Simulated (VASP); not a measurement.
# PtSe2 (P-3m1) in VASP: further runs

PtSe2 is run at these levels: PBEsol+D4; tasks: single point.

Everything below comes from runs of VASP 6.6.1. Logs are shortened: lines on timing, memory, paths and dates and some standing lists are left out, and cuts for length are marked.

## (1) The cell of the first run

It takes space group P-3m1 (No. 164, trigonal). The conventional cell has a = 3.789 Å, b = 3.789 Å, c = 5.150 Å, α = 90.00°, β = 90.00°, γ = 120.00°. Pt (site symmetry -3m) has 6 Se at 2.54 Å within 3.3 Å. Se (site symmetry 3m) has 3 Pt at 2.54 Å and 6 Se at 3.38 Å within 3.4 Å.

## (2) Single point, PBEsol+D4

Contents of INCAR:

```
PREC = Accurate ; ENCUT = 500
EDIFF = 1E-6 ; ISMEAR = 0
SIGMA = 0.1 ; LREAL = False
LASPH = True ; NELM = 120
ALGO = Normal ; ISIF = 2
LWAVE = False ; LCHARG = False
GGA = PS ; IVDW = 13
NBANDS = 18 ; GGA_COMPAT = False
```

Contents of KPOINTS:

```
regular mesh
0
Gamma
  9 9 6
```

Contents of POSCAR:

```
PtSe2
1.0
    3.7890611563      0.0000000000      0.0000000000
   -1.8945305781      3.2814246385      0.0000000000
    0.0000000000      0.0000000000      5.1504370497
Pt Se
1 2
Direct
    0.0000000000      0.0000000000      0.0000000000
    0.3333333333      0.6666666667      0.2500000000
    0.6666666667      0.3333333333      0.7500000000
```

Potentials or basis: VASP PAW PBE potentials, release 64 (Pt, Se).

Run with:

```
$ cat potpaw_PBE.64/Pt/POTCAR potpaw_PBE.64/Se/POTCAR > POTCAR
$ mpirun -np 1 vasp_std > vasp.out
```

OUTCAR:

```text
PREC = Accurate
   ENCUT = 500
   EDIFF = 1E-6
   ISMEAR = 0
   LREAL = False
   LASPH = True
   NELM = 120
   ISIF = 2
   GGA = PS
   IVDW = 13

 ion  position               nearest neighbor table
   1  0.000  0.000  0.000-   2 2.54   3 2.54   3 2.54   2 2.54   3 2.54   2 2.54
   2  0.333  0.667  0.250-   1 2.54   1 2.54   1 2.54
   3  0.667  0.333  0.750-   1 2.54   1 2.54   1 2.54

  LATTYP: Found a hexagonal cell.
 ALAT       =     3.7890611563
 C/A-ratio  =     1.3592910848

  Lattice vectors:

 A1 = (   3.7890611563,   0.0000000000,   0.0000000000)
 A2 = (  -1.8945305781,   3.2814246385,   0.0000000000)
 A3 = (   0.0000000000,   0.0000000000,   5.1504370497)

Analysis of symmetry for initial positions (statically):
=====================================================================
 Subroutine PRICEL returns:
 Original cell was already a primitive cell.

 Routine SETGRP: Setting up the symmetry group for a
 hexagonal supercell.

 Subroutine GETGRP returns: Found 12 space group operations
 (whereof 12 operations were pure point group operations)
 out of a pool of 24 trial point group operations.

The static configuration has the point symmetry D_3d.

Analysis of symmetry for dynamics (positions and initial velocities):
=====================================================================
 Subroutine PRICEL returns:
 Original cell was already a primitive cell.

 Routine SETGRP: Setting up the symmetry group for a
 hexagonal supercell.

 Subroutine GETGRP returns: Found 12 space group operations
 (whereof 12 operations were pure point group operations)
 out of a pool of 24 trial point group operations.

The dynamic configuration has the point symmetry D_3d.

 Subroutine INISYM returns: Found 12 space group operations
 (whereof 12 operations are pure point group operations),
 and found     1 'primitive' translations

----------------------------------------------------------------------------------------

                                     Primitive cell

  volume of cell :      64.0381

  direct lattice vectors                    reciprocal lattice vectors
     3.789061156  0.000000000  0.000000000     0.263917619  0.152372843  0.000000000
    -1.894530578  3.281424638  0.000000000     0.000000000  0.304745685  0.000000000
     0.000000000  0.000000000  5.150437050     0.000000000  0.000000000  0.194158280

  length of vectors
     3.789061156  3.789062387  5.150437050     0.304745784  0.304745685  0.194158280

  position of ions in fractional coordinates (direct lattice)
     0.000000000  0.000000000  0.000000000
     0.333333333  0.666666667  0.250000000
     0.666666667  0.333333333  0.750000000

  ion indices of the primitive-cell ions
   primitive index   ion index
                 1           1
                 2           2
                 3           3

----------------------------------------------------------------------------------------

 KPOINTS: regular mesh

Automatic generation of k-mesh.
 Grid dimensions read from file:
 generate k-points for:    9    9    6

 Generating k-lattice:

  Cartesian coordinates                     Fractional coordinates (reciprocal lattice)
     0.029324180  0.016930316  0.000000000     0.111111111  0.000000000  0.000000000
     0.000000000  0.033860632  0.000000000     0.000000000  0.111111111  0.000000000
     0.000000000  0.000000000  0.032359713     0.000000000  0.000000000  0.166666667

  Length of vectors
     0.033860643  0.033860632  0.032359713

  Shift w.r.t. Gamma in fractional coordinates (k-lattice)
     0.000000000  0.000000000  0.000000000

 Subroutine IBZKPT returns following result:
 ===========================================

 Found     62 irreducible k-points:

 Following reciprocal coordinates:
            Coordinates               Weight
  0.000000  0.000000  0.000000      1.000000
  0.111111 -0.000000  0.000000      6.000000
  0.222222  0.000000  0.000000      6.000000
  0.333333  0.000000  0.000000      6.000000
  0.444444  0.000000  0.000000      6.000000
  0.111111  0.111111  0.000000      6.000000
[... 16 lines left out ...]
  0.222222  0.111111  0.166667     12.000000
 -0.111111  0.333333  0.166667     12.000000
 [... further k-points ...]
   k-points           NKPTS =     62   k-points in BZ     NKDIM =     62   number of bands    NBANDS=     18
   number of dos      NEDOS =    301   number of ions     NIONS =      3
   total plane-waves  NPLWV =  31360
   dimension x,y,z NGX =    28 NGY =   28 NGZ =   40
   dimension x,y,z NGXF=    56 NGYF=   56 NGZF=   80
   ions per type =               1   2
   NGX,Y,Z   is equivalent  to a cutoff of  12.29, 12.29, 12.91 a.u.
   NGXF,Y,Z  is equivalent  to a cutoff of  24.57, 24.57, 25.82 a.u.
 SYSTEM =  unknown system
   PREC   = accura    normal or accurate (medium, high low for compatibility)
   ISTART =      0    job   : 0-new  1-cont  2-samecut
   ICHARG =      2    charge: 1-file 2-atom 10-const
   ISPIN  =      1    spin polarized calculation?
   LNONCOLLINEAR =      F non collinear calculations
   LSORBIT =      F    spin-orbit coupling
   LASPH  =      T    aspherical Exc in radial PAW
   ENCUT  =  500.0 eV  36.75 Ry    6.06 a.u.   6.91  6.91  9.39*2*pi/ulx,y,z
   NELM   =    120;   NELMIN=  2; NELMDL= -5     # of ELM steps
   EDIFF  = 0.1E-05   stopping-criterion for ELM
   LREAL  =      F    real-space projection
   EDIFFG = 0.1E-04   stopping-criterion for IOM
   NSW    =      0    number of steps for IOM
   IBRION =     -1    ionic relax: 0-MD 1-quasi-New 2-CG
   NFREE  =      0    steps in history (QN), initial steepest desc. (CG)
   ISIF   =      2    stress and relaxation
   ISYM   =      2    0-nonsym 1-usesym 2-fastsym
   POTIM  = 0.5000    time-step for ionic-motion
   TEBEG  =    0.0;   TEEND  =   0.0 temperature during run
   PSTRESS=    0.0 pullay stress
   NELECT =      22.0000    total number of electrons
   NUPDOWN=      -1.0000    fix difference up-down
   EMIN   =  10.00;   EMAX   =-10.00  energy-range for DOS
   EFERMI =   0.00;   METHOD = LEGACY
   ISMEAR =     0;   SIGMA  =   0.10  broadening in eV -4-tet -1-fermi 0-gaus
   EFERMI_NEDOS =   21; number of points for ismear=-14 and -15
   IALGO  =     38    algorithm
   IMIX   =      4    mixing-type and parameters
     AMIX     =   0.40;   BMIX     =  1.00
     AMIX_MAG =   1.60;   BMIX_MAG =  1.00
  volume/ion in A,a.u.               =      21.35       144.05
  Fermi-wavevector in a.u.,A,eV,Ry     =   1.146576  2.166715 17.886730  1.314638
  Thomas-Fermi vector in A             =   2.283260
   LORBIT       =      0    0 simple, 1 ext, 2 COOP (PROOUT), +10 PAW based schemes
   GGA     = PS    functional components
   LHFCALC =     F    Hartree Fock is set to
   AEXX    =    0.0000 exact exchange contribution
   IVDW    =    13    specifies the selected vdW correction
   LEPSILON=     F    determine dielectric tensor
   LRPA    =     F    only Hartree local field effects (RPA)
 non-spin polarized calculation
 Gauss-broadening in eV      SIGMA  =   0.10
  energy-cutoff  :      500.00
  volume of cell :       64.04
 maximum number of plane-waves:      1644
   NGX = 13   NGY = 13   NGZ = 19

 number of electron      21.9999998 magnetization

 Free energy of the ion-electron system (eV)
  ---------------------------------------------------
  ext. energy  EPLUGINS =         0.00000000
  ---------------------------------------------------
  free energy    TOTEN  =       -15.86501100 eV

  energy without entropy =      -15.86120195  energy(sigma->0) =      -15.86310647

 E-fermi :   5.7116     XC(G=0): -10.5548

 val. band max:        5.7105667856   @ k =   0.0000   0.3333   0.3333
 cond. band min:       5.7792119991   @ k =   0.0000   0.1111   0.1667
 fundamental gap:      0.0686452135
 Fermi energy:         5.7115652800

 k-point     1 :       0.0000    0.0000    0.0000
  band No.  band energies     occupation
      1      -9.5760      2.00000
      2      -7.0314      2.00000
      3      -1.0823      2.00000
      4      -0.3826      2.00000
      5      -0.3826      2.00000
      6       1.9694      2.00000
[... 10 lines left out ...]
     17      12.9264      0.00000
     18      17.1490      0.00000

 k-point     2 :       0.1111   -0.0000    0.0000
  band No.  band energies     occupation
      1      -9.4488      2.00000
      2      -7.0818      2.00000
      3      -0.9266      2.00000
      4      -0.3006      2.00000
      5      -0.2943      2.00000
      6       1.7791      2.00000
[... 10 lines left out ...]
     17      13.3414      0.00000
     18      15.5441      0.00000

 k-point     3 :       0.2222    0.0000    0.0000
  band No.  band energies     occupation
      1      -9.0920      2.00000
      2      -7.2172      2.00000
      3      -0.5208      2.00000
      4      -0.0909      2.00000
      5      -0.0184      2.00000
      6       1.0091      2.00000
[... 10 lines left out ...]
     17      13.9776      0.00000
     18      14.0249      0.00000

 k-point     4 :       0.3333    0.0000    0.0000
  band No.  band energies     occupation
      1      -8.5862      2.00000
      2      -7.4109      2.00000
      3      -0.5061      2.00000
      4       0.1271      2.00000
      5       0.3118      2.00000
      6       0.6458      2.00000
[... 375 lines left out ...]
      4      -0.1655      2.00000
      5       0.1119      2.00000
      6       1.3810      2.00000
[... 10 lines left out ...]
     17      13.6388      0.00000
     18      14.1647      0.00000

 k-point    23 :       0.2222    0.1111    0.1667
  band No.  band energies     occupation
      1      -8.6844      2.00000
      2      -7.4589      2.00000
      3      -0.2917      2.00000
      4      -0.0111      2.00000
      5       0.1785      2.00000
      6       0.9530      2.00000
[... 10 lines left out ...]
     17      13.7083      0.00000
     18      14.3915      0.00000

 k-point    24 :      -0.1111    0.3333    0.1667
  band No.  band energies     occupation
      1      -8.7118      2.00000
      2      -7.4045      2.00000
      3      -0.5929      2.00000
      4      -0.0797      2.00000
      5       0.2990      2.00000
      6       0.7759      2.00000
[... 10 lines left out ...]
     17      13.3492      0.00000
     18      15.1271      0.00000

 [... further k-points ...]

------------------------ aborting loop because EDIFF is reached ----------------------------------------

  DFT-D4 for vdW energy calculation

  Edisp (eV):   -0.81837

  FORCE on cell =-STRESS in cart. coord.  units (eV):
  Direction    XX          YY          ZZ          XY          YZ          ZX
  --------------------------------------------------------------------------------------
  -------------------------------------------------------------------------------------
  Total      -2.52798    -2.52798    -2.23943    -0.00000     0.00000    -0.00000
  in kB     -63.24778   -63.24784   -56.02864    -0.00000     0.00000    -0.00000
  external pressure =      -60.84 kB  Pullay stress =        0.00 kB

 VOLUME and BASIS-vectors are now :
 -----------------------------------------------------------------------------
  energy-cutoff  :      500.00
  volume of cell :       64.04
      direct lattice vectors                 reciprocal lattice vectors
     3.789061156  0.000000000  0.000000000     0.263917619  0.152372843  0.000000000
    -1.894530578  3.281424638  0.000000000     0.000000000  0.304745685  0.000000000
     0.000000000  0.000000000  5.150437050     0.000000000  0.000000000  0.194158280

 POSITION                                       TOTAL-FORCE (eV/Angst)
 -----------------------------------------------------------------------------------
      0.00000      0.00000      0.00000        -0.000000      0.000000      0.000000
     -0.00000      2.18762      1.28761        -0.000000      0.000000     -0.267820
      1.89453      1.09381      3.86283         0.000000     -0.000000      0.267820
 -----------------------------------------------------------------------------------
    total drift:                               -0.000000     -0.000000     -0.000000

  FREE ENERGIE OF THE ION-ELECTRON SYSTEM (eV)
  ---------------------------------------------------
  free  energy   TOTEN  =       -16.6833833497 eV

  energy  without entropy=      -16.6795743059  energy(sigma->0) =      -16.68147883
```

Run time: 40 s. Hardware: 1 thread of Intel Xeon (Emerald Rapids), shared host; peak memory 0.22 GiB.

What came out:

| Item | Value |
| --- | --- |
| Free energy | -16.6834 eV |
| Pressure | -6.1 GPa |
| Largest force | 0.268 eV/Å |
| Band gap on the k mesh | zero (bands 11 and 12 overlap by 0.41 eV) |
| Dispersion energy per atom | -0.273 eV |

Forces in eV/Å, atoms in the order of the input:
```
Pt   0.000  0.000  0.000
Se   0.000  0.000 -0.268
Se   0.000  0.000  0.268
```

Caveat: the cell stands under tension; the PAW data sets were made with another functional, which shifts forces and pressure a little; spin-orbit coupling is left out, which moves the levels of the heavy elements.

## (3) Single point, PBEsol+D4

This run uses another cell than the first one, of 19.18 Å³/atom.

Contents of INCAR:

```
  PREC = Accurate
  ENCUT = 500
  EDIFF = 1E-6
  ISMEAR = 0
  SIGMA = 0.1
  LREAL = False
  LASPH = True
  NELM = 120
  ALGO = Normal
  ISIF = 2
  LWAVE = False
  LCHARG = False
  GGA = PS
  IVDW = 13
  NBANDS = 18
  GGA_COMPAT = False
```

KPOINTS is that of step 2.

Contents of POSCAR:

```
PtSe2
1.0
    3.6565824240      0.0000000000      0.0000000000
   -1.8282912120      3.1666946412      0.0000000000
    0.0000000000      0.0000000000      4.9703598900
Pt Se
1 2
Direct
    0.0000000000      0.0000000000      0.0000000000
    0.3333333333      0.6666666667      0.2500000000
    0.6666666667      0.3333333333      0.7500000000
```

Potentials or basis: VASP PAW PBE potentials, release 64 (Pt, Se).

Run with:

```
$ cat potpaw_PBE.64/Pt/POTCAR potpaw_PBE.64/Se/POTCAR > POTCAR
$ mpirun -np 1 vasp_std > vasp.out
```

It took 49 s on 1 thread of Intel Xeon 8481C, shared host; peak memory 0.21 GiB.

It converged, with:

| Quantity | Value |
| --- | --- |
| Free energy | -16.6649 eV |
| Pressure | 8.5 GPa |
| Largest force | 1.104 eV/Å |
| Band gap on the k mesh | zero (bands 11 and 12 overlap by 0.43 eV) |
| Dispersion energy per atom | -0.302 eV |

Forces in eV/Å, atoms in the order of the input:
```
Pt   0.000  0.000  0.000
Se   0.000  0.000  1.104
Se   0.000  0.000 -1.104
```

Stress tensor (GPa, compression positive):
```
10.07  0.00  0.00
 0.00 10.07  0.00
 0.00  0.00  5.24
```

Levels at points of the mesh, in eV from the Fermi level:
| k point | band 9 | band 10 | band 11 | band 12 | band 13 | band 14 |
| --- | --- | --- | --- | --- | --- | --- |
| (0.00, 0.00, 0.00) | -1.19 | -1.19 | 0.37 | 1.50 | 1.50 | 3.31 |
| (0.00, 0.00, 0.50) | -1.73 | -1.65 | -1.65 | 2.45 | 2.45 | 4.61 |

Caveat: the cell stands under pressure; the PAW data sets were made with another functional, which shifts forces and pressure a little; spin-orbit coupling is left out, which moves the levels of the heavy elements.

## (4) Single point, PBEsol+D4

This run uses another cell than the first one, of 20.27 Å³/atom.

Contents of INCAR:

```
  ALGO = Normal
  EDIFF = 1E-6
  ENCUT = 500
  GGA = PS
  GGA_COMPAT = F
  ISIF = 2
  ISMEAR = 0
  IVDW = 13
  LASPH = T
  LCHARG = F
  LREAL = F
  LWAVE = F
  NBANDS = 18
  NELM = 120
  PREC = Accurate
  SIGMA = 0.1
```

Contents of KPOINTS:

```
k-points
0
Gamma
  9 9 6
```

Contents of POSCAR:

```
PtSe2
1.0
    3.7240000000      0.0000000000      0.0000000000
   -1.8620000000      3.2250800000      0.0000000000
    0.0000000000      0.0000000000      5.0620000000
Pt Se
1 2
Direct
    0.0000000000      0.0000000000      0.0000000000
    0.3333333333      0.6666666667      0.2500000000
    0.6666666667      0.3333333333      0.7500000000
```

Run with:

```
$ cat potpaw_PBE.64/Pt/POTCAR potpaw_PBE.64/Se/POTCAR > POTCAR
$ mpirun -np 1 vasp_std > vasp.out
```

Run time: 26 s. Hardware: 1 thread of Intel Xeon 8481C, shared host; peak memory 0.22 GiB.

The run converged. Its results:

| Quantity | Value |
| --- | --- |
| Free energy | -16.7472 eV |
| Pressure | 0.1 GPa |
| Largest force | 0.339 eV/Å |
| Band gap on the k mesh | zero (bands 11 and 12 overlap by 0.43 eV) |
| Dispersion energy per atom | -0.287 eV |

Forces on the atoms (eV/Å):
```
Pt   0.000  0.000  0.000
Se   0.000  0.000  0.339
Se   0.000  0.000 -0.339
```

Stress tensor (GPa, compression positive):
```
 0.60  0.00  0.00
 0.00  0.60  0.00
 0.00  0.00 -1.02
```

Levels at points of the mesh, in eV from the Fermi level:
| k point | band 7 | band 8 | band 9 | band 10 | band 11 | band 12 | band 13 | band 14 | band 15 | band 16 |
| --- | --- | --- | --- | --- | --- | --- | --- | --- | --- | --- |
| (0.00, 0.00, 0.00) | -4.06 | -2.62 | -1.10 | -1.10 | 0.38 | 1.43 | 1.43 | 3.46 | 4.06 | 7.18 |
| (0.00, 0.00, 0.50) | -4.10 | -3.02 | -1.75 | -1.53 | -1.53 | 2.28 | 2.28 | 4.67 | 6.22 | 6.66 |

Caveat: the PAW data sets were made with another functional, which shifts forces and pressure a little; spin-orbit coupling is left out, which moves the levels of the heavy elements.

## (5) Summary

```csv
cell,gap on the mesh (eV),pressure (GPa),largest force (eV/Å)
"a = 3.789, b = 3.789, c = 5.150 Å, angles 90.0, 90.0, 120.0°, 3 atoms",none,-6.1,0.27
"a = 3.657, b = 3.657, c = 4.970 Å, angles 90.0, 90.0, 120.0°, 3 atoms",none,8.5,1.10
"a = 3.724, b = 3.724, c = 5.062 Å, angles 90.0, 90.0, 120.0°, 3 atoms",none,0.1,0.34
```

Alike in all rows: task single point; level PBEsol+D4; potentials or basis VASP PAW PBE potentials, release 64 (Pt, Se); no spin polarisation; k mesh 9 × 9 × 6; cutoff (eV) 500; smearing gaussian 0.1 eV.

Caveats: the PAW data sets were made with another functional, which shifts forces and pressure a little; spin-orbit coupling is left out, which moves the levels of the heavy elements; the cell stands under tension (at least some runs); the cell stands under pressure (at least some runs).

Total energies depend on the potentials used, so only differences within one code and one set of settings carry meaning.

The gap in the log of VASP goes by the Fermi energy; the results here count the filled bands.